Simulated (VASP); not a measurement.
# K3Na (Pm-3m) in VASP: a series of runs

Runs on K3Na. Level: LDA. Tasks: single point.

Everything below comes from runs of VASP 6.6.1. Logs are shortened: lines on timing, memory, paths and dates and some standing lists are left out, and cuts for length are marked.

**1. The cell of the first run**

It takes space group Pm-3m (No. 221, cubic). The conventional cell has a = 6.150 Å, b = 6.150 Å, c = 6.150 Å, α = 90.00°, β = 90.00°, γ = 90.00°. K (site symmetry 4/mmm) has 8 K at 4.35 Å and 4 Na at 4.35 Å within 5.7 Å. Na (site symmetry m-3m) has 12 K at 4.35 Å within 5.7 Å.

**2. Single point, LDA**

The input, INCAR:

```
ALGO = Normal ; EDIFF = 1E-6
ENCUT = 500 ; GGA_COMPAT = False
ISIF = 2 ; ISMEAR = 1
LASPH = True ; LCHARG = False
LREAL = False ; LWAVE = False
NBANDS = 25 ; NELM = 120
PREC = Accurate ; SIGMA = 0.1
```

The input, KPOINTS:

```
k-points
0
Gamma
  4 4 4
```

The input, POSCAR:

```
K3Na
1.0
    6.1495138788      0.0000000000      0.0000000000
    0.0000000000      6.1495138788      0.0000000000
    0.0000000000      0.0000000000      6.1495138788
K Na
3 1
Direct
    0.0000000000      0.5000000000      0.5000000000
    0.5000000000      0.0000000000      0.5000000000
    0.5000000000      0.5000000000      0.0000000000
    0.0000000000      0.0000000000      0.0000000000
```

Potentials or basis: VASP PAW LDA potentials, release 64 (K_sv, Na_pv).

The run is started by

```bash
> cat potpaw_LDA.64/K_sv/POTCAR potpaw_LDA.64/Na_pv/POTCAR > POTCAR
> mpirun -np 1 vasp_std > vasp.out
```

OUTCAR:

```text
EDIFF = 1E-6
   ENCUT = 500
   ISIF = 2
   ISMEAR = 1
   LASPH = True
   LREAL = False
   NELM = 120
   PREC = Accurate

 ion  position               nearest neighbor table
   1  0.000  0.500  0.500-
   2  0.500  0.000  0.500-
   3  0.500  0.500  0.000-
   4  0.000  0.000  0.000-

  LATTYP: Found a simple cubic cell.
 ALAT       =     6.1495138788

  Lattice vectors:

 A1 = (   6.1495138788,   0.0000000000,   0.0000000000)
 A2 = (   0.0000000000,   6.1495138788,   0.0000000000)
 A3 = (   0.0000000000,   0.0000000000,   6.1495138788)

Analysis of symmetry for initial positions (statically):
=====================================================================
 Subroutine PRICEL returns:
 Original cell was already a primitive cell.

 Routine SETGRP: Setting up the symmetry group for a
 simple cubic supercell.

 Subroutine GETGRP returns: Found 48 space group operations
 (whereof 48 operations were pure point group operations)
 out of a pool of 48 trial point group operations.

The static configuration has the point symmetry O_h .

Analysis of symmetry for dynamics (positions and initial velocities):
=====================================================================
 Subroutine PRICEL returns:
 Original cell was already a primitive cell.

 Routine SETGRP: Setting up the symmetry group for a
 simple cubic supercell.

 Subroutine GETGRP returns: Found 48 space group operations
 (whereof 48 operations were pure point group operations)
 out of a pool of 48 trial point group operations.

The dynamic configuration has the point symmetry O_h .

 Subroutine INISYM returns: Found 48 space group operations
 (whereof 48 operations are pure point group operations),
 and found     1 'primitive' translations

----------------------------------------------------------------------------------------

                                     Primitive cell

  volume of cell :     232.5532

  direct lattice vectors                    reciprocal lattice vectors
     6.149513879  0.000000000  0.000000000     0.162614480  0.000000000  0.000000000
     0.000000000  6.149513879  0.000000000     0.000000000  0.162614480  0.000000000
     0.000000000  0.000000000  6.149513879     0.000000000  0.000000000  0.162614480

  length of vectors
[... 69 lines left out ...]
   ENCUT  =  500.0 eV  36.75 Ry    6.06 a.u.  11.21 11.21 11.21*2*pi/ulx,y,z
   NELM   =    120;   NELMIN=  2; NELMDL= -5     # of ELM steps
   EDIFF  = 0.1E-05   stopping-criterion for ELM
   LREAL  =      F    real-space projection
   EDIFFG = 0.1E-04   stopping-criterion for IOM
   NSW    =      0    number of steps for IOM
   IBRION =     -1    ionic relax: 0-MD 1-quasi-New 2-CG
   NFREE  =      0    steps in history (QN), initial steepest desc. (CG)
   ISIF   =      2    stress and relaxation
   ISYM   =      2    0-nonsym 1-usesym 2-fastsym
   POTIM  = 0.5000    time-step for ionic-motion
   TEBEG  =    0.0;   TEEND  =   0.0 temperature during run
   PSTRESS=    0.0 pullay stress
   NELECT =      34.0000    total number of electrons
   NUPDOWN=      -1.0000    fix difference up-down
   EMIN   =  10.00;   EMAX   =-10.00  energy-range for DOS
   EFERMI =   0.00;   METHOD = LEGACY
   ISMEAR =     1;   SIGMA  =   0.10  broadening in eV -4-tet -1-fermi 0-gaus
   EFERMI_NEDOS =   21; number of points for ismear=-14 and -15
   IALGO  =     38    algorithm
   IMIX   =      4    mixing-type and parameters
     AMIX     =   0.40;   BMIX     =  1.00
     AMIX_MAG =   1.60;   BMIX_MAG =  1.00
  volume/ion in A,a.u.               =      58.14       392.34
  Fermi-wavevector in a.u.,A,eV,Ry     =   0.862436  1.629768 10.119964  0.743796
  Thomas-Fermi vector in A             =   1.980238
   LORBIT       =      0    0 simple, 1 ext, 2 COOP (PROOUT), +10 PAW based schemes
   GGA     = CA    functional components
   LHFCALC =     F    Hartree Fock is set to
   AEXX    =    0.0000 exact exchange contribution
   IVDW    =     0    specifies the selected vdW correction
   LEPSILON=     F    determine dielectric tensor
   LRPA    =     F    only Hartree local field effects (RPA)
 non-spin polarized calculation
 Methfessel and Paxton  Order N= 1 SIGMA  =   0.10
  energy-cutoff  :      500.00
  volume of cell :      232.55
 maximum number of plane-waves:      5940
 NGX is ok and might be reduce to    48

 number of electron      34.0000010 magnetization

 Free energy of the ion-electron system (eV)
  ---------------------------------------------------
  ext. energy  EPLUGINS =         0.00000000
  ---------------------------------------------------
  free energy    TOTEN  =        -4.82910407 eV

  energy without entropy =       -4.82825616  energy(sigma->0) =       -4.82882143

 E-fermi :  -0.0365     XC(G=0):  -6.2832

 val. band max:       -0.0578915260   @ k =   0.2500   0.2500   0.0000
 cond. band min:      -0.0182375125   @ k =   0.5000   0.5000   0.2500
 fundamental gap:      0.0396540135
 Fermi energy:        -0.0365132732

 k-point     1 :       0.0000    0.0000    0.0000
  band No.  band energies     occupation
      1     -31.7357      2.00000
      2     -31.7237      2.00000
      3     -31.7237      2.00000
      4     -25.1413      2.00000
      5     -25.1413      2.00000
      6     -25.1413      2.00000
[... 269 lines left out ...]
     24       4.1494      0.00000
     25       4.1517      0.00000

------------------------ aborting loop because EDIFF is reached ----------------------------------------

  FORCE on cell =-STRESS in cart. coord.  units (eV):
  Direction    XX          YY          ZZ          XY          YZ          ZX
  --------------------------------------------------------------------------------------
  -------------------------------------------------------------------------------------
  Total       -0.3330019     -0.3330019     -0.3330019     -0.0000000      0.0000000     -0.0000000
  in kB       -2.2942196     -2.2942196     -2.2942196     -0.0000000      0.0000000     -0.0000000
  external PRESSURE =      -2.2942196 kB  Pullay stress =       0.0000000 kB

 VOLUME and BASIS-vectors are now :
 -----------------------------------------------------------------------------
  energy-cutoff  :      500.00
  volume of cell :      232.55
      direct lattice vectors                 reciprocal lattice vectors
     6.149513879  0.000000000  0.000000000     0.162614480  0.000000000  0.000000000
     0.000000000  6.149513879  0.000000000     0.000000000  0.162614480  0.000000000
     0.000000000  0.000000000  6.149513879     0.000000000  0.000000000  0.162614480

 POSITION                                       TOTAL-FORCE (eV/Angst)
 -----------------------------------------------------------------------------------
      0.00000      3.07476      3.07476         0.000000      0.000000      0.000000
      3.07476      0.00000      3.07476         0.000000      0.000000      0.000000
      3.07476      3.07476      0.00000         0.000000      0.000000      0.000000
      0.00000      0.00000      0.00000         0.000000      0.000000      0.000000
 -----------------------------------------------------------------------------------
    total drift:                                0.000000     -0.000000     -0.000000

  FREE ENERGIE OF THE ION-ELECTRON SYSTEM (eV)
  ---------------------------------------------------
  free  energy   TOTEN  =        -4.8291040711 eV

  energy  without entropy=       -4.8282561583  energy(sigma->0) =       -4.82882143
```

OSZICAR:

```text
N       E                     dE             d eps       ncg     rms          rms(c)
DAV:   1     0.266208539631E+03    0.26621E+03   -0.14837E+04   524   0.110E+03
DAV:   2     0.163962085842E+02   -0.24981E+03   -0.24414E+03   550   0.356E+02
DAV:   3    -0.375633778391E+01   -0.20153E+02   -0.19637E+02   808   0.820E+01
DAV:   4    -0.479240899070E+01   -0.10361E+01   -0.10282E+01   733   0.161E+01
DAV:   5    -0.484340848762E+01   -0.50999E-01   -0.50987E-01   838   0.259E+00    0.446E+00
DAV:   6    -0.483310251591E+01    0.10306E-01   -0.17272E-02   663   0.694E-01    0.286E+00
DAV:   7    -0.482915387423E+01    0.39486E-02   -0.27331E-02   851   0.641E-01    0.201E-01
DAV:   8    -0.482910121069E+01    0.52664E-04   -0.43604E-03   653   0.377E-01    0.722E-02
DAV:   9    -0.482909620094E+01    0.50097E-05   -0.22003E-04   773   0.985E-02    0.364E-02
DAV:  10    -0.482910373740E+01   -0.75365E-05   -0.19961E-05   734   0.267E-02    0.575E-03
DAV:  11    -0.482910407108E+01   -0.33368E-06   -0.10704E-06   572   0.573E-03
   1 F= -.48291041E+01 E0= -.48288214E+01  d E =-.847913E-03
```

Run time: 51 s. Hardware: 1 thread of Intel Xeon 8481C, shared host; peak memory 0.26 GiB.

Results:

```
Free energy            : -4.8291 eV
Pressure               : -0.2 GPa
Band gap on the k mesh : zero (bands 17 and 18 overlap by 0.94 eV)
```

**3. Single point, LDA**

This run uses another cell than the first one, of 67.83 Å³/atom.

The input, INCAR:

```
SYSTEM = K3Na
ALGO = Normal
EDIFF = 1E-6
ENCUT = 500
GGA_COMPAT = .False.
ISIF = 2
ISMEAR = 1
LASPH = .True.
LCHARG = .True.
LELF = .True.
LREAL = .False.
LVHAR = .True.
LWAVE = .False.
NBANDS = 25
NELM = 120
PREC = Accurate
SIGMA = 0.1
```

The input, KPOINTS:

```
k-points
0
Gamma
  4 4 4
  0 0 0
```

The input, POSCAR:

```
K3Na
1.0
    6.4737568349      0.0000000000      0.0000000000
    0.0000000000      6.4737568349      0.0000000000
    0.0000000000      0.0000000000      6.4737568349
K Na
3 1
Direct
    0.0000000000      0.5000000000      0.5000000000
    0.5000000000      0.0000000000      0.5000000000
    0.5000000000      0.5000000000      0.0000000000
    0.0000000000      0.0000000000      0.0000000000
```

Potentials or basis: VASP PAW LDA potentials, release 64 (K_sv, Na_pv).

The run is started by

```bash
> cat potpaw_LDA.64/K_sv/POTCAR potpaw_LDA.64/Na_pv/POTCAR > POTCAR
> mpirun -np 1 vasp_std > vasp.out
```

Run time: 36 s. Hardware: 1 thread of Intel Xeon 8481C, shared host; peak memory 0.26 GiB.

The run converged. Its results:

```yaml
Free_energy: -4.7119 eV
Pressure: -0.7 GPa
Band_gap_on_the_k_mesh: zero (bands 17 and 18 overlap by 0.97 eV)
```

Levels at points of the mesh, in eV from the Fermi level:
```csv
k point,band 15,band 16,band 17,band 18,band 19,band 20
"(0.00, 0.00, 0.00)",-15.46,-2.25,0.67,1.33,1.33,1.45
"(0.50, 0.00, 0.00)",-15.47,-1.32,-1.22,1.43,1.68,1.68
"(0.50, 0.50, 0.00)",-15.46,-0.57,-0.31,-0.31,-0.22,2.00
"(0.50, 0.50, 0.50)",-15.46,-0.15,0.53,0.53,0.53,0.62
```

**4. Single point, LDA**

This run uses another cell than the first one, of 61.37 Å³/atom.

The input, INCAR:

```
  PREC = Accurate
  ENCUT = 500
  EDIFF = 1E-6
  ISMEAR = 1
  SIGMA = 0.1
  LREAL = False
  LASPH = True
  NELM = 120
  ALGO = Normal
  ISIF = 2
  LWAVE = False
  LCHARG = True
  LELF = True
  LVHAR = True
  NBANDS = 25
  GGA_COMPAT = False
```

The input, KPOINTS:

```
regular mesh
0
Gamma
  4 4 4
```

The input, POSCAR:

```
K3Na
1.0
    6.2613476512      0.0000000000      0.0000000000
    0.0000000000      6.2613476512      0.0000000000
    0.0000000000      0.0000000000      6.2613476512
K Na
3 1
Direct
    0.0000000000      0.5000000000      0.5000000000
    0.5000000000      0.0000000000      0.5000000000
    0.5000000000      0.5000000000      0.0000000000
    0.0000000000      0.0000000000      0.0000000000
```

The run is started by

```bash
> cat potpaw_LDA.64/K_sv/POTCAR potpaw_LDA.64/Na_pv/POTCAR > POTCAR
> mpirun -np 1 vasp_std > vasp.out
```

Wall time 42 s (1 thread of Intel Xeon 8481C, shared host); peak memory 0.27 GiB.

It converged, with:

```yaml
Free_energy: -4.8034 eV
Pressure: -0.4 GPa
Band_gap_on_the_k_mesh: zero (bands 17 and 18 overlap by 0.96 eV)
```

Levels at points of the mesh, in eV from the Fermi level:
```tsv
k point	band 14	band 15	band 16	band 17	band 18	band 19	band 20	band 21
(0.00, 0.00, 0.00)	-15.40	-15.40	-2.40	0.62	1.33	1.33	1.55	1.55
(0.50, 0.00, 0.00)	-15.41	-15.41	-1.40	-1.29	1.39	1.72	1.72	2.02
(0.50, 0.50, 0.00)	-15.41	-15.39	-0.61	-0.33	-0.33	-0.21	2.02	2.36
(0.50, 0.50, 0.50)	-15.39	-15.39	-0.18	0.56	0.56	0.56	0.65	0.65
```

**5. Overview**

| cell | gap on the mesh (eV) | pressure (GPa) |
| --- | --- | --- |
| a = 6.150 Å, 4 atoms | none | -0.2 |
| a = 6.474 Å, 4 atoms | none | -0.7 |
| a = 6.261 Å, 4 atoms | none | -0.4 |

Alike in all rows: task single point; level LDA; potentials or basis VASP PAW LDA potentials, release 64 (K_sv, Na_pv); no spin polarisation; k mesh 4 × 4 × 4; cutoff (eV) 500; smearing methfessel-paxton 0.1 eV.

Total energies depend on the potentials used, so only differences within one code and one set of settings carry meaning.

The gap in the log of VASP goes by the Fermi energy; the results here count the filled bands.